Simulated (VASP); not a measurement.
# Au (P-1) in VASP: single point with PBEsol

Aim: the single point of Au with PBEsol.

All numbers are computed with VASP 6.6.1; they aren't measurements. Logs are shortened: lines on timing, memory, paths and dates and some standing lists are left out, and cuts for length are marked.

### Step 1. The cell of the first run

The typed cell holds 2 atoms: a = 3.149 Å, b = 2.748 Å, c = 4.367 Å, α = 80.17°, β = 93.74°, γ = 110.50°.

### Step 2. Single point, PBEsol (atoms moved at random and the cell strained at random)

Contents of INCAR:

```
SYSTEM = Au
ALGO = Normal
EDIFF = 1E-6
ENCUT = 500
GGA = PS
GGA_COMPAT = .False.
ISIF = 2
ISMEAR = 0
LASPH = .True.
LCHARG = .True.
LELF = .True.
LREAL = .False.
LVHAR = .True.
LWAVE = .False.
NBANDS = 18
NELM = 120
PREC = Accurate
SIGMA = 0.15
```

Contents of KPOINTS:

```
k-points
0
Gamma
  12 12 8
  0 0 0
```

Contents of POSCAR:

```
Au
1.0
   -1.8637670976      1.7271693706      1.8606959823
    1.7814044458     -1.4533773584      1.5045413183
    3.3085835349      2.8439587205      0.1914293605
Au
2
Direct
    0.0214636996     -0.0150895392      0.0180642953
    0.4785363004      0.5150895392      0.4819357047
```

Potentials or basis: VASP PAW PBE potentials, release 64 (Au).

The run is started by

```console
> cat potpaw_PBE.64/Au/POTCAR > POTCAR
> mpirun -np 1 vasp_std > vasp.out
```

OUTCAR:

```text
SYSTEM = Au
   EDIFF = 1E-6
   ENCUT = 500
   GGA = PS
   ISIF = 2
   ISMEAR = 0
   LASPH = .True.
   LREAL = .False.
   NELM = 120
   PREC = Accurate

 ion  position               nearest neighbor table
   1  0.021  0.985  0.018-   2 2.59   2 2.73   2 2.74   2 2.81   2 3.01   2 3.25   2 3.46   2 3.51

   2  0.479  0.515  0.482-   1 2.59   1 2.73   1 2.74   1 2.81   1 3.01   1 3.25   1 3.46   1 3.51

  LATTYP: Found a triclinic cell.
 ALAT       =     2.7476084371
 B/A-ratio  =     2.6611471022
 C/A-ratio  =     3.6649917238
 COS(alpha) =     0.0006044697
 COS(beta)  =     0.6907478006
 COS(gamma) =     0.7026622484

  Lattice vectors:

 A1 = (  -1.7814044458,   1.4533773584,  -1.5045413183)
 A2 = (  -5.0076253289,  -1.6643733743,  -5.0612079794)
 A3 = (  -3.9817595519,   9.2050521785,   0.9037386885)

Analysis of symmetry for initial positions (statically):
=====================================================================
 Subroutine PRICEL returns:
 Original cell was already a primitive cell.

 Routine SETGRP: Setting up the symmetry group for a
 triclinic supercell.

 Subroutine GETGRP returns: Found  2 space group operations
 (whereof  1 operations were pure point group operations)
 out of a pool of  2 trial point group operations.

The static configuration has the point symmetry C_1 .
 The point group associated with its full space group is S_2 .

Analysis of symmetry for dynamics (positions and initial velocities):
=====================================================================
 Subroutine PRICEL returns:
 Original cell was already a primitive cell.

 Routine SETGRP: Setting up the symmetry group for a
 triclinic supercell.

 Subroutine GETGRP returns: Found  2 space group operations
 (whereof  1 operations were pure point group operations)
 out of a pool of  2 trial point group operations.

The dynamic configuration has the point symmetry C_1 .
 The point group associated with its full space group is S_2 .

 Subroutine INISYM returns: Found  2 space group operations
 (whereof  1 operations are pure point group operations),
 and found     1 'primitive' translations

----------------------------------------------------------------------------------------

                                     Primitive cell

  volume of cell :      34.8761

  direct lattice vectors                    reciprocal lattice vectors
    -1.863767098  1.727169371  1.860695982    -0.130664526  0.132953055  0.283140995
     1.781404446 -1.453377358  1.504541318     0.142249503 -0.186748029  0.315830971
     3.308583535  2.843958720  0.191429361     0.152049315  0.175442842 -0.010552499

  length of vectors
     3.149433499  2.747608437  4.367089581     0.338996396  0.393521219  0.232401678

  position of ions in fractional coordinates (direct lattice)
     0.021463700  0.984910461  0.018064295
     0.478536300  0.515089539  0.481935705

  ion indices of the primitive-cell ions
   primitive index   ion index
                 1           1
                 2           2

----------------------------------------------------------------------------------------

 KPOINTS: k-points

Automatic generation of k-mesh.
 Grid dimensions read from file:
 generate k-points for:   12   12    8

 Generating k-lattice:

  Cartesian coordinates                     Fractional coordinates (reciprocal lattice)
    -0.010888710  0.011079421  0.023595083     0.083333333  0.000000000  0.000000000
     0.011854125 -0.015562336  0.026319248    -0.000000000  0.083333333  0.000000000
     0.019006164  0.021930355 -0.001319062     0.000000000 -0.000000000  0.125000000

  Length of vectors
     0.028249700  0.032793435  0.029050210

  Shift w.r.t. Gamma in fractional coordinates (k-lattice)
     0.000000000  0.000000000  0.000000000

 Subroutine IBZKPT returns following result:
 ===========================================

 Found    580 irreducible k-points:

 Following reciprocal coordinates:
            Coordinates               Weight
  0.000000  0.000000  0.000000      1.000000
  0.083333 -0.000000  0.000000      2.000000
  0.166667 -0.000000  0.000000      2.000000
  0.250000  0.000000  0.000000      2.000000
  0.333333  0.000000  0.000000      2.000000
  0.416667 -0.000000  0.000000      2.000000
[... 16 lines left out ...]
  0.250000  0.166667  0.000000      2.000000
  0.333333  0.166667 -0.000000      2.000000
 [... further k-points ...]
   k-points           NKPTS =    580   k-points in BZ     NKDIM =    580   number of bands    NBANDS=     18
   number of dos      NEDOS =    301   number of ions     NIONS =      2
   total plane-waves  NPLWV =  15360
   dimension x,y,z NGX =    24 NGY =   20 NGZ =   32
   dimension x,y,z NGXF=    48 NGYF=   40 NGZF=   64
   ions per type =               2
   NGX,Y,Z   is equivalent  to a cutoff of  12.67, 12.10, 12.18 a.u.
   NGXF,Y,Z  is equivalent  to a cutoff of  25.34, 24.20, 24.36 a.u.
 SYSTEM =  Au
   PREC   = accura    normal or accurate (medium, high low for compatibility)
   ISTART =      0    job   : 0-new  1-cont  2-samecut
   ICHARG =      2    charge: 1-file 2-atom 10-const
   ISPIN  =      1    spin polarized calculation?
   LNONCOLLINEAR =      F non collinear calculations
   LSORBIT =      F    spin-orbit coupling
   LASPH  =      T    aspherical Exc in radial PAW
   ENCUT  =  500.0 eV  36.75 Ry    6.06 a.u.   5.74  5.01  7.96*2*pi/ulx,y,z
   NELM   =    120;   NELMIN=  2; NELMDL= -5     # of ELM steps
   EDIFF  = 0.1E-05   stopping-criterion for ELM
   LREAL  =      F    real-space projection
[... 7 lines left out ...]
   TEBEG  =    0.0;   TEEND  =   0.0 temperature during run
   PSTRESS=    0.0 pullay stress
   NELECT =      22.0000    total number of electrons
   NUPDOWN=      -1.0000    fix difference up-down
   EMIN   =  10.00;   EMAX   =-10.00  energy-range for DOS
   EFERMI =   0.00;   METHOD = LEGACY
   ISMEAR =     0;   SIGMA  =   0.15  broadening in eV -4-tet -1-fermi 0-gaus
   EFERMI_NEDOS =   21; number of points for ismear=-14 and -15
   IALGO  =     38    algorithm
   IMIX   =      4    mixing-type and parameters
     AMIX     =   0.40;   BMIX     =  1.00
     AMIX_MAG =   1.60;   BMIX_MAG =  1.00
  volume/ion in A,a.u.               =      17.44       117.68
  Fermi-wavevector in a.u.,A,eV,Ry     =   1.404019  2.653211 26.820747  1.971269
  Thomas-Fermi vector in A             =   2.526623
   LORBIT       =      0    0 simple, 1 ext, 2 COOP (PROOUT), +10 PAW based schemes
   GGA     = PS    functional components
   LHFCALC =     F    Hartree Fock is set to
   AEXX    =    0.0000 exact exchange contribution
   IVDW    =     0    specifies the selected vdW correction
   LEPSILON=     F    determine dielectric tensor
   LRPA    =     F    only Hartree local field effects (RPA)
 non-spin polarized calculation
 Gauss-broadening in eV      SIGMA  =   0.15
  energy-cutoff  :      500.00
  volume of cell :       34.88
 maximum number of plane-waves:       900
   NGX = 11   NGY = 11   NGZ = 15

 number of electron      21.9999997 magnetization

 Free energy of the ion-electron system (eV)
  ---------------------------------------------------
  ext. energy  EPLUGINS =         0.00000000
  ---------------------------------------------------
  free energy    TOTEN  =        -7.52715738 eV

  energy without entropy =       -7.52070906  energy(sigma->0) =       -7.52393322

 E-fermi :   8.8615     XC(G=0): -12.7131

 val. band max:        8.8478191676   @ k =   0.0000  -0.0833   0.1250
 cond. band min:       8.8621117405   @ k =   0.4167   0.2500   0.2500
 fundamental gap:      0.0142925730
 Fermi energy:         8.8614670424

 k-point     1 :       0.0000    0.0000    0.0000
  band No.  band energies     occupation
      1      -0.8029      2.00000
      2       1.9113      2.00000
      3       2.8478      2.00000
      4       2.9373      2.00000
      5       4.1643      2.00000
      6       4.9015      2.00000
[... 10 lines left out ...]
     17      24.4967      0.00000
     18      26.5851      0.00000

 k-point     2 :       0.0833   -0.0000    0.0000
  band No.  band energies     occupation
      1      -0.6550      2.00000
      2       2.0063      2.00000
      3       2.8522      2.00000
      4       2.9384      2.00000
      5       4.1360      2.00000
      6       4.9481      2.00000
[... 10 lines left out ...]
     17      24.4607      0.00000
     18      26.8890      0.00000

 k-point     3 :       0.1667   -0.0000    0.0000
  band No.  band energies     occupation
      1      -0.2255      2.00000
      2       2.2438      2.00000
      3       2.8765      2.00000
      4       2.9615      2.00000
      5       4.0613      2.00000
      6       5.0687      2.00000
[... 10 lines left out ...]
     17      24.0063      0.00000
     18      26.3284      0.00000

 k-point     4 :       0.2500    0.0000    0.0000
  band No.  band energies     occupation
      1       0.4351      2.00000
      2       2.4378      2.00000
      3       2.9334      2.00000
      4       3.1374      2.00000
      5       3.9686      2.00000
      6       5.1176      2.00000
[... 375 lines left out ...]
      4       3.4847      2.00000
      5       4.3078      2.00000
      6       4.6975      2.00000
[... 10 lines left out ...]
     17      24.1223      0.00000
     18      24.1854      0.00000

 k-point    23 :       0.2500    0.1667    0.0000
  band No.  band energies     occupation
      1       1.7029      2.00000
      2       2.9587      2.00000
      3       3.3727      2.00000
      4       3.6509      2.00000
      5       4.1073      2.00000
      6       4.3948      2.00000
[... 10 lines left out ...]
     17      22.8467      0.00000
     18      23.8488      0.00000

 k-point    24 :       0.3333    0.1667   -0.0000
  band No.  band energies     occupation
      1       2.3432      2.00000
      2       2.9239      2.00000
      3       3.3774      2.00000
      4       3.7347      2.00000
      5       4.0652      2.00000
      6       4.1810      2.00000
[... 10 lines left out ...]
     17      21.3041      0.00000
     18      23.7787      0.00000

 [... further k-points ...]

------------------------ aborting loop because EDIFF is reached ----------------------------------------

  FORCE on cell =-STRESS in cart. coord.  units (eV):
  Direction    XX          YY          ZZ          XY          YZ          ZX
  --------------------------------------------------------------------------------------
  -------------------------------------------------------------------------------------
  Total        1.2553839      0.3956502      0.9516340      0.8542239     -1.4647663     -0.6845518
  in kB       57.6711899     18.1758080     43.7171973     39.2422663    -67.2900232    -31.4476812
  external PRESSURE =      39.8547317 kB  Pullay stress =       0.0000000 kB

 VOLUME and BASIS-vectors are now :
 -----------------------------------------------------------------------------
  energy-cutoff  :      500.00
  volume of cell :       34.88
      direct lattice vectors                 reciprocal lattice vectors
    -1.863767098  1.727169371  1.860695982    -0.130664526  0.132953055  0.283140995
     1.781404446 -1.453377358  1.504541318     0.142249503 -0.186748029  0.315830971
     3.308583535  2.843958720  0.191429361     0.152049315  0.175442842 -0.010552499

 POSITION                                       TOTAL-FORCE (eV/Angst)
 -----------------------------------------------------------------------------------
      1.77429     -1.34300      1.52523        -0.978192     -1.120124      0.156656
      1.62023      1.44850      1.75764         0.978192      1.120124     -0.156656
 -----------------------------------------------------------------------------------
    total drift:                               -0.000000      0.000000     -0.000000

  FREE ENERGIE OF THE ION-ELECTRON SYSTEM (eV)
  ---------------------------------------------------
  free  energy   TOTEN  =        -7.5271573810 eV

  energy  without entropy=       -7.5207090638  energy(sigma->0) =       -7.52393322
```

It took 1.8 min on 1 thread of Intel Xeon (Emerald Rapids), shared host; peak memory 0.37 GiB.

Results:

```
Free energy            : -7.5272 eV
Pressure               : 4.0 GPa
Largest force          : 1.495 eV/Å
Band gap on the k mesh : zero (bands 11 and 12 overlap by 5.44 eV)
```

Forces in eV/Å, atoms in the order of the input:
```
Au  -0.978 -1.120  0.157
Au   0.978  1.120 -0.157
```

Caveat: the cell differs from its parent crystal (atoms moved at random and the cell strained at random); the cell stands under pressure; the PAW data sets were made with another functional, which shifts forces and pressure a little; spin-orbit coupling is left out, which moves the levels of the heavy elements.
